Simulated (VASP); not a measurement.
**TaNbW: single point with LDA**

The system is TaNbW.

```
Ta Nb W
1.0
     0.00000    2.33712    6.88074
     1.61582    0.00000    6.88074
     1.61582    2.33712    0.00000
Ta Nb W
1 1 1
Direct
  0.67106 0.67106 0.32894
  0.99656 0.99656 0.00344
  0.33239 0.33239 0.66761
```

```json
{
 "Program": "VASP 6.6.1",
 "Task": "single point",
 "Functional": "LDA",
 "Potentials or basis": "VASP PAW LDA potentials, release 64 (Ta_pv, Nb_sv, W_sv)",
 "Cutoff": "500 eV",
 "k mesh": "11 × 11 × 11",
 "Occupations": "fermi-dirac, width 0.05 eV",
 "Spin": "no spin polarisation",
 "Dipole correction": "no",
 "Further INCAR settings": "ALGO = Normal; EDIFF = 1e-06; NBANDS = 26"
}
```

```
Pressure               : -10.3 GPa
Largest force          : 0.129 eV/Å
Band gap on the k mesh : zero (bands 19 and 20 overlap by 3.02 eV)
```

Forces in eV/Å, atoms in the order of the input:
```
Ta   0.000  0.000 -0.067
Nb   0.000  0.000 -0.062
W    0.000  0.000  0.129
```

Stress tensor (GPa, compression positive):
```
 -9.59   0.00   0.00
  0.00 -10.87   0.00
  0.00   0.00 -10.44
```

Levels at points of the mesh, in eV from the Fermi level:
| k point | band 15 | band 16 | band 17 | band 18 | band 19 | band 20 | band 21 | band 22 | band 23 | band 24 |
| --- | --- | --- | --- | --- | --- | --- | --- | --- | --- | --- |
| (0.00, 0.00, 0.00) | -1.87 | -1.00 | -0.33 | -0.04 | -0.02 | 0.35 | 0.45 | 2.46 | 2.79 | 3.04 |

Wall time 17 min on 1 thread of Oxide Virtual Turin-like Processor, on a shared host, peak memory 0.41 GiB.

Caveat: the cell stands under tension; spin-orbit coupling is left out, which moves the levels of the heavy elements.
